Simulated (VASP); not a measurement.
# Tc (P6_3/mmc) in VASP: notebook

The runs below take Tc through electric field gradients, with LDA.

Program: VASP 6.6.1. These are calculated values, not measurements. Logs are shortened: lines on timing, memory, paths and dates and some standing lists are left out, and cuts for length are marked.

**1. The cell of the first run**

It takes space group P6_3/mmc (No. 194, hexagonal). Conventional cell: a = 2.740 Å, b = 2.740 Å, c = 4.486 Å, α = 90.00°, β = 90.00°, γ = 120.00°. Within 3.6 Å of Tc (site symmetry -6m2) lie 12 Tc at 2.74 Å.

**2. Electric field gradients, LDA (zz strain of +2 %)**

Contents of INCAR:

```
  PREC = Accurate
  ENCUT = 400
  EDIFF = 1E-8
  ISMEAR = -1
  SIGMA = 0.08
  LREAL = False
  LASPH = True
  NELM = 120
  ALGO = Normal
  ISIF = 2
  LWAVE = False
  LCHARG = False
  LEFG = True
  NBANDS = 20
  GGA_COMPAT = False
```

Contents of KPOINTS:

```
regular mesh
0
Gamma
  17 17 9
```

Contents of POSCAR:

```
Tc
1.0
    2.7400001704      0.0000000000      0.0000000000
   -1.3700000852      2.3729097540      0.0000000000
    0.0000000000      0.0000000000      4.4859600000
Tc
2
Direct
    0.3333333333      0.6666666667      0.2500000000
    0.6666666667      0.3333333333      0.7500000000
```

Potentials or basis: VASP PAW LDA potentials, release 64 (Tc_pv).

On the command line:

```sh
cat potpaw_LDA.64/Tc_pv/POTCAR > POTCAR
mpirun -np 1 vasp_std > vasp.out
```

OUTCAR:

```text
PREC = Accurate
   ENCUT = 400
   EDIFF = 1E-8
   ISMEAR = -1
   LREAL = False
   LASPH = True
   NELM = 120
   ISIF = 2

 ion  position               nearest neighbor table
   1  0.333  0.667  0.250-   2 2.74   2 2.74   2 2.74   2 2.74   2 2.74   2 2.74
   2  0.667  0.333  0.750-   1 2.74   1 2.74   1 2.74   1 2.74   1 2.74   1 2.74

  LATTYP: Found a hexagonal cell.
 ALAT       =     2.7400001704
 C/A-ratio  =     1.6372115770

  Lattice vectors:

 A1 = (   2.7400001704,   0.0000000000,   0.0000000000)
 A2 = (  -1.3700000852,   2.3729097540,   0.0000000000)
 A3 = (   0.0000000000,   0.0000000000,   4.4859600000)

Analysis of symmetry for initial positions (statically):
=====================================================================
 Subroutine PRICEL returns:
 Original cell was already a primitive cell.

 Routine SETGRP: Setting up the symmetry group for a
 hexagonal supercell.

 Subroutine GETGRP returns: Found 24 space group operations
 (whereof 12 operations were pure point group operations)
 out of a pool of 24 trial point group operations.

The static configuration has the point symmetry D_3d.
 The point group associated with its full space group is D_6h.

Analysis of symmetry for dynamics (positions and initial velocities):
=====================================================================
 Subroutine PRICEL returns:
 Original cell was already a primitive cell.

 Routine SETGRP: Setting up the symmetry group for a
 hexagonal supercell.

 Subroutine GETGRP returns: Found 24 space group operations
 (whereof 12 operations were pure point group operations)
 out of a pool of 24 trial point group operations.

The dynamic configuration has the point symmetry D_3d.
 The point group associated with its full space group is D_6h.

 Subroutine INISYM returns: Found 24 space group operations
 (whereof 12 operations are pure point group operations),
 and found     1 'primitive' translations

----------------------------------------------------------------------------------------

                                     Primitive cell

  volume of cell :      29.1667

  direct lattice vectors                    reciprocal lattice vectors
     2.740000170  0.000000000  0.000000000     0.364963481  0.210711764  0.000000000
    -1.370000085  2.372909754  0.000000000     0.000000000  0.421423528  0.000000000
     0.000000000  0.000000000  4.485960000     0.000000000  0.000000000  0.222917726

  length of vectors
     2.740000170  2.740000170  4.485960000     0.421423528  0.421423528  0.222917726

  position of ions in fractional coordinates (direct lattice)
     0.333333333  0.666666667  0.250000000
     0.666666667  0.333333333  0.750000000

  ion indices of the primitive-cell ions
   primitive index   ion index
                 1           1
                 2           2

----------------------------------------------------------------------------------------

 KPOINTS: regular mesh

Automatic generation of k-mesh.
 Grid dimensions read from file:
 generate k-points for:   17   17    9

 Generating k-lattice:

  Cartesian coordinates                     Fractional coordinates (reciprocal lattice)
     0.021468440  0.012394810  0.000000000     0.058823529  0.000000000  0.000000000
     0.000000000  0.024789619  0.000000000     0.000000000  0.058823529  0.000000000
     0.000000000  0.000000000  0.024768636     0.000000000  0.000000000  0.111111111

  Length of vectors
     0.024789619  0.024789619  0.024768636

  Shift w.r.t. Gamma in fractional coordinates (k-lattice)
     0.000000000  0.000000000  0.000000000

 Subroutine IBZKPT returns following result:
 ===========================================

 Found    165 irreducible k-points:

 Following reciprocal coordinates:
            Coordinates               Weight
  0.000000  0.000000  0.000000      1.000000
  0.058824 -0.000000  0.000000      6.000000
  0.117647 -0.000000  0.000000      6.000000
  0.176471 -0.000000  0.000000      6.000000
  0.235294 -0.000000  0.000000      6.000000
  0.294118 -0.000000  0.000000      6.000000
[... 16 lines left out ...]
  0.411765  0.117647  0.000000     12.000000
  0.176471  0.176471  0.000000      6.000000
 [... further k-points ...]
   k-points           NKPTS =    165   k-points in BZ     NKDIM =    165   number of bands    NBANDS=     20
   number of dos      NEDOS =    301   number of ions     NIONS =      2
   total plane-waves  NPLWV =   9720
   dimension x,y,z NGX =    18 NGY =   18 NGZ =   30
   dimension x,y,z NGXF=    36 NGYF=   36 NGZF=   60
   ions per type =               2
   NGX,Y,Z   is equivalent  to a cutoff of  10.92, 10.92, 11.12 a.u.
   NGXF,Y,Z  is equivalent  to a cutoff of  21.84, 21.84, 22.24 a.u.
 SYSTEM =  unknown system
   PREC   = accura    normal or accurate (medium, high low for compatibility)
   ISTART =      0    job   : 0-new  1-cont  2-samecut
   ICHARG =      2    charge: 1-file 2-atom 10-const
   ISPIN  =      1    spin polarized calculation?
   LNONCOLLINEAR =      F non collinear calculations
   LSORBIT =      F    spin-orbit coupling
   LASPH  =      T    aspherical Exc in radial PAW
   ENCUT  =  400.0 eV  29.40 Ry    5.42 a.u.   4.47  4.47  7.32*2*pi/ulx,y,z
   NELM   =    120;   NELMIN=  2; NELMDL= -5     # of ELM steps
   EDIFF  = 0.1E-07   stopping-criterion for ELM
   LREAL  =      F    real-space projection
   EDIFFG = 0.1E-06   stopping-criterion for IOM
   NSW    =      0    number of steps for IOM
   IBRION =     -1    ionic relax: 0-MD 1-quasi-New 2-CG
   NFREE  =      0    steps in history (QN), initial steepest desc. (CG)
   ISIF   =      2    stress and relaxation
   ISYM   =      2    0-nonsym 1-usesym 2-fastsym
   POTIM  = 0.5000    time-step for ionic-motion
   TEBEG  =    0.0;   TEEND  =   0.0 temperature during run
   PSTRESS=    0.0 pullay stress
   NELECT =      26.0000    total number of electrons
   NUPDOWN=      -1.0000    fix difference up-down
   EMIN   =  10.00;   EMAX   =-10.00  energy-range for DOS
   EFERMI =   0.00;   METHOD = LEGACY
   ISMEAR =    -1;   SIGMA  =   0.08  broadening in eV -4-tet -1-fermi 0-gaus
   EFERMI_NEDOS =   21; number of points for ismear=-14 and -15
   IALGO  =     38    algorithm
   IMIX   =      4    mixing-type and parameters
     AMIX     =   0.40;   BMIX     =  1.00
     AMIX_MAG =   1.60;   BMIX_MAG =  1.00
  volume/ion in A,a.u.               =      14.58        98.41
  Fermi-wavevector in a.u.,A,eV,Ry     =   1.575567  2.977390 33.775257  2.482411
  Thomas-Fermi vector in A             =   2.676531
   LORBIT       =      0    0 simple, 1 ext, 2 COOP (PROOUT), +10 PAW based schemes
   GGA     = CA    functional components
   LHFCALC =     F    Hartree Fock is set to
   AEXX    =    0.0000 exact exchange contribution
   IVDW    =     0    specifies the selected vdW correction
   LEPSILON=     F    determine dielectric tensor
   LRPA    =     F    only Hartree local field effects (RPA)
 non-spin polarized calculation
  energy-cutoff  :      400.00
  volume of cell :       29.17
 maximum number of plane-waves:       553
 NGX is ok and might be reduce to    18

 number of electron      25.9999993 magnetization

 Free energy of the ion-electron system (eV)
  ---------------------------------------------------
  ext. energy  EPLUGINS =         0.00000000
  ---------------------------------------------------
  free energy    TOTEN  =       -23.39179520 eV

  energy without entropy =      -23.34990485  energy(sigma->0) =      -23.37085003

 E-fermi :  12.1900     XC(G=0): -13.9174

 val. band max:       12.1862508616   @ k =   0.1765   0.0588   0.2222
 cond. band min:      12.2100149787   @ k =   0.4118   0.0588   0.3333
 fundamental gap:      0.0237641170
 Fermi energy:        12.1899809083

 k-point     1 :       0.0000    0.0000    0.0000
  band No.  band energies     occupation
      1     -27.0233      2.00000
      2     -25.9517      2.00000
      3     -25.9517      2.00000
      4     -25.8087      2.00000
      5     -25.7914      2.00000
      6     -25.7914      2.00000
[... 12 lines left out ...]
     19      22.7016      0.00000
     20      26.5954      0.00000

 k-point     2 :       0.0588   -0.0000    0.0000
  band No.  band energies     occupation
      1     -27.0098      2.00000
      2     -25.9844      2.00000
      3     -25.9619      2.00000
      4     -25.8253      2.00000
      5     -25.8136      2.00000
      6     -25.7963      2.00000
[... 12 lines left out ...]
     19      22.6817      0.00000
     20      26.8568      0.00000

 k-point     3 :       0.1176   -0.0000    0.0000
  band No.  band energies     occupation
      1     -26.9703      2.00000
      2     -26.0779      2.00000
      3     -25.9909      2.00000
      4     -25.9217      2.00000
      5     -25.8286      2.00000
      6     -25.8111      2.00000
[... 12 lines left out ...]
     19      22.6115      0.00000
     20      27.5430      0.00000

 k-point     4 :       0.1765   -0.0000    0.0000
  band No.  band energies     occupation
      1     -26.9078      2.00000
      2     -26.2193      2.00000
      3     -26.0636      2.00000
      4     -26.0331      2.00000
      5     -25.8535      2.00000
      6     -25.8340      2.00000
[... 12 lines left out ...]
     19      22.4805      0.00000
     20      28.1294      0.00000

 k-point     5 :       0.2353   -0.0000    0.0000
  band No.  band energies     occupation
      1     -26.8260      2.00000
      2     -26.3890      2.00000
      3     -26.2284      2.00000
      4     -26.0828      2.00000
      5     -25.8883      2.00000
      6     -25.8625      2.00000
[... 12 lines left out ...]
     19      22.3096      0.00000
     20      27.3023      0.00000
[... 353 lines left out ...]
      6     -25.9953      2.00000
[... 12 lines left out ...]
     19      22.9603      0.00000
     20      23.7027      0.00000

 k-point    22 :       0.3529    0.1176    0.0000
  band No.  band energies     occupation
      1     -26.8045      2.00000
      2     -26.6309      2.00000
      3     -26.5194      2.00000
      4     -26.2708      2.00000
      5     -26.0638      2.00000
      6     -26.0221      2.00000
[... 12 lines left out ...]
     19      23.2467      0.00000
     20      24.0260      0.00000

 k-point    23 :       0.4118    0.1176    0.0000
  band No.  band energies     occupation
      1     -26.8612      2.00000
      2     -26.6717      2.00000
      3     -26.4608      2.00000
      4     -26.2975      2.00000
      5     -26.1068      2.00000
      6     -26.0369      2.00000
[... 12 lines left out ...]
     19      23.6981      0.00000
     20      24.1088      0.00000

 k-point    24 :       0.1765    0.1765    0.0000
  band No.  band energies     occupation
      1     -26.7106      2.00000
      2     -26.4866      2.00000
      3     -26.4778      2.00000
      4     -26.1388      2.00000
      5     -25.9816      2.00000
      6     -25.9462      2.00000
[... 12 lines left out ...]
     19      22.3171      0.00000
     20      26.1711      0.00000

 [... further k-points ...]

------------------------ aborting loop because EDIFF is reached ----------------------------------------

  FORCE on cell =-STRESS in cart. coord.  units (eV):
  Direction    XX          YY          ZZ          XY          YZ          ZX
  --------------------------------------------------------------------------------------
  -------------------------------------------------------------------------------------
  Total       -2.8120457     -2.8120457     -4.2644156      0.0000000      0.0000000      0.0000000
  in kB     -154.4705714   -154.4705715   -234.2517792      0.0000000      0.0000000      0.0000000
  external PRESSURE =    -181.0643074 kB  Pullay stress =       0.0000000 kB

 VOLUME and BASIS-vectors are now :
 -----------------------------------------------------------------------------
  energy-cutoff  :      400.00
  volume of cell :       29.17
      direct lattice vectors                 reciprocal lattice vectors
     2.740000170  0.000000000  0.000000000     0.364963481  0.210711764  0.000000000
    -1.370000085  2.372909754  0.000000000     0.000000000  0.421423528  0.000000000
     0.000000000  0.000000000  4.485960000     0.000000000  0.000000000  0.222917726

 POSITION                                       TOTAL-FORCE (eV/Angst)
 -----------------------------------------------------------------------------------
     -0.00000      1.58194      1.12149         0.000000     -0.000000      0.000000
      1.37000      0.79097      3.36447        -0.000000      0.000000      0.000000
 -----------------------------------------------------------------------------------
    total drift:                                0.000000     -0.000000      0.000000

  FREE ENERGIE OF THE ION-ELECTRON SYSTEM (eV)
  ---------------------------------------------------
  free  energy   TOTEN  =       -23.3917952049 eV

  energy  without entropy=      -23.3499048489  energy(sigma->0) =      -23.37085003

 Electric field gradients (V/A^2)
---------------------------------------------------------------------
 ion       V_xx      V_yy      V_zz      V_xy      V_xz      V_yz
---------------------------------------------------------------------
   1       4.580     4.579    -9.159    -0.001     0.000    -0.000
   2       4.580     4.579    -9.159    -0.001    -0.000     0.000
---------------------------------------------------------------------

 Electric field gradients after diagonalization (V/A^2)
 (convention: |V_zz| > |V_xx| > |V_yy|)
----------------------------------------------------------------------
 ion       V_xx      V_yy      V_zz     asymmetry (V_yy - V_xx)/ V_zz
----------------------------------------------------------------------
   1       4.581     4.579    -9.159       0.000
   2       4.581     4.579    -9.159       0.000
----------------------------------------------------------------------

           NMR quadrupolar parameters

 Cq : quadrupolar parameter    Cq=e*Q*V_zz/h
 eta: asymmetry parameters     (V_yy - V_xx)/ V_zz
 Q  : nuclear electric quadrupole moment in mb (millibarn)
----------------------------------------------------------------------
 ion       Cq(MHz)       eta       Q (mb)
----------------------------------------------------------------------
   1      -0.022       0.000       1.000
   2      -0.022       0.000       1.000
----------------------------------------------------------------------
```

Wall time 67 s (1 thread of Intel Xeon 8481C, shared host); peak memory 0.16 GiB.

What came out:

```
Free energy                             : -23.3918 eV
Pressure                                : -18.1 GPa
Band gap on the k mesh                  : zero (bands 13 and 14 overlap by 2.93 eV)
Largest electric field gradient by atom : Tc -9.2 V/Å²
```

Stress tensor (GPa, compression positive):
```
-15.45   0.00   0.00
  0.00 -15.45   0.00
  0.00   0.00 -23.43
```

Levels at points of the mesh, in eV from the Fermi level:
```tsv
k point	band 11	band 12	band 13	band 14	band 15	band 16
(0.00, 0.00, 0.00)	-1.49	-0.85	-0.85	0.02	0.02	1.42
```

Electric field gradients, principal values (V/Å²):
| atom | least | middle | greatest (by size) |
| --- | --- | --- | --- |
| 1 Tc | 4.579 | 4.581 | -9.159 |
| 2 Tc | 4.579 | 4.581 | -9.159 |

Caveat: the cell differs from its parent crystal (zz strain of +2 %); the stress differs along the axes, from -23 to -15 GPa; without QUAD_EFG the Cq values of the log hold for a quadrupole moment of 1 mb, not for the nuclei.

**3. Electric field gradients, LDA (zz strain of +2 %)**

Contents of INCAR:

```
SYSTEM = Tc
  PREC = Accurate
  ENCUT = 400
  EDIFF = 1E-8
  ISMEAR = -1
  SIGMA = 0.08
  LREAL = .FALSE.
  LASPH = .TRUE.
  NELM = 120
  ALGO = Normal
  ISIF = 2
  LWAVE = .FALSE.
  LCHARG = .FALSE.
  GGA = CA
  LEFG = .TRUE.
  NBANDS = 20
  GGA_COMPAT = .FALSE.
```

Contents of KPOINTS:

```
regular mesh
0
G
  17 17 9
  0 0 0
```

POSCAR is that of step 2.

Potentials or basis: VASP PAW LDA potentials, release 64 (Tc_pv).

On the command line:

```sh
cat potpaw_LDA.64/Tc_pv/POTCAR > POTCAR
mpirun -np 1 vasp_std > vasp.out
```

OUTCAR:

```text
SYSTEM = Tc
   PREC = Accurate
   ENCUT = 400
   EDIFF = 1E-8
   ISMEAR = -1
   LREAL = .FALSE.
   LASPH = .TRUE.
   NELM = 120
   ISIF = 2
   GGA = CA

 ion  position               nearest neighbor table
   1  0.333  0.667  0.250-   2 2.74   2 2.74   2 2.74   2 2.74   2 2.74   2 2.74
   2  0.667  0.333  0.750-   1 2.74   1 2.74   1 2.74   1 2.74   1 2.74   1 2.74

  LATTYP: Found a hexagonal cell.
 ALAT       =     2.7400001704
 C/A-ratio  =     1.6372115770

  Lattice vectors:

 A1 = (   2.7400001704,   0.0000000000,   0.0000000000)
 A2 = (  -1.3700000852,   2.3729097540,   0.0000000000)
 A3 = (   0.0000000000,   0.0000000000,   4.4859600000)

Analysis of symmetry for initial positions (statically):
=====================================================================
 Subroutine PRICEL returns:
 Original cell was already a primitive cell.

 Routine SETGRP: Setting up the symmetry group for a
 hexagonal supercell.
[... 743 lines left out ...]
  volume of cell :       29.17
      direct lattice vectors                 reciprocal lattice vectors
     2.740000170  0.000000000  0.000000000     0.364963481  0.210711764  0.000000000
    -1.370000085  2.372909754  0.000000000     0.000000000  0.421423528  0.000000000
     0.000000000  0.000000000  4.485960000     0.000000000  0.000000000  0.222917726

 POSITION                                       TOTAL-FORCE (eV/Angst)
 -----------------------------------------------------------------------------------
     -0.00000      1.58194      1.12149         0.000000     -0.000000      0.000000
      1.37000      0.79097      3.36447        -0.000000      0.000000      0.000000
 -----------------------------------------------------------------------------------
    total drift:                                0.000000     -0.000000      0.000000

  FREE ENERGIE OF THE ION-ELECTRON SYSTEM (eV)
  ---------------------------------------------------
  free  energy   TOTEN  =       -23.3917952049 eV

  energy  without entropy=      -23.3499048489  energy(sigma->0) =      -23.37085003

 Electric field gradients (V/A^2)
---------------------------------------------------------------------
 ion       V_xx      V_yy      V_zz      V_xy      V_xz      V_yz
---------------------------------------------------------------------
   1       4.580     4.579    -9.159    -0.001     0.000    -0.000
   2       4.580     4.579    -9.159    -0.001    -0.000     0.000
---------------------------------------------------------------------

 Electric field gradients after diagonalization (V/A^2)
 (convention: |V_zz| > |V_xx| > |V_yy|)
----------------------------------------------------------------------
 ion       V_xx      V_yy      V_zz     asymmetry (V_yy - V_xx)/ V_zz
----------------------------------------------------------------------
   1       4.581     4.579    -9.159       0.000
   2       4.581     4.579    -9.159       0.000
----------------------------------------------------------------------

           NMR quadrupolar parameters

 Cq : quadrupolar parameter    Cq=e*Q*V_zz/h
 eta: asymmetry parameters     (V_yy - V_xx)/ V_zz
 Q  : nuclear electric quadrupole moment in mb (millibarn)
----------------------------------------------------------------------
 ion       Cq(MHz)       eta       Q (mb)
----------------------------------------------------------------------
   1      -0.022       0.000       1.000
   2      -0.022       0.000       1.000
----------------------------------------------------------------------
```

Run time: 54 s. Hardware: 1 thread of Intel Xeon 8481C, shared host; peak memory 0.16 GiB.

Results:

- Free energy: -23.3918 eV
- Pressure: -18.1 GPa
- Band gap on the k mesh: zero (bands 13 and 14 overlap by 2.93 eV)
- Largest electric field gradient by atom: Tc -9.2 V/Å²

Stress tensor (GPa, compression positive):
```
-15.45   0.00   0.00
  0.00 -15.45   0.00
  0.00   0.00 -23.43
```

Levels at points of the mesh, in eV from the Fermi level:
```tsv
k point	band 10	band 11	band 12	band 13	band 14	band 15	band 16	band 17
(0.00, 0.00, 0.00)	-1.49	-1.49	-0.85	-0.85	0.02	0.02	1.42	2.47
```

Electric field gradients, principal values (V/Å²):
| atom | least | middle | greatest (by size) |
| --- | --- | --- | --- |
| 1 Tc | 4.579 | 4.581 | -9.159 |
| 2 Tc | 4.579 | 4.581 | -9.159 |

Caveat: the cell differs from its parent crystal (zz strain of +2 %); the stress differs along the axes, from -23 to -15 GPa; without QUAD_EFG the Cq values of the log hold for a quadrupole moment of 1 mb, not for the nuclei.

The gap in the log of VASP goes by the Fermi energy; the results here count the filled bands.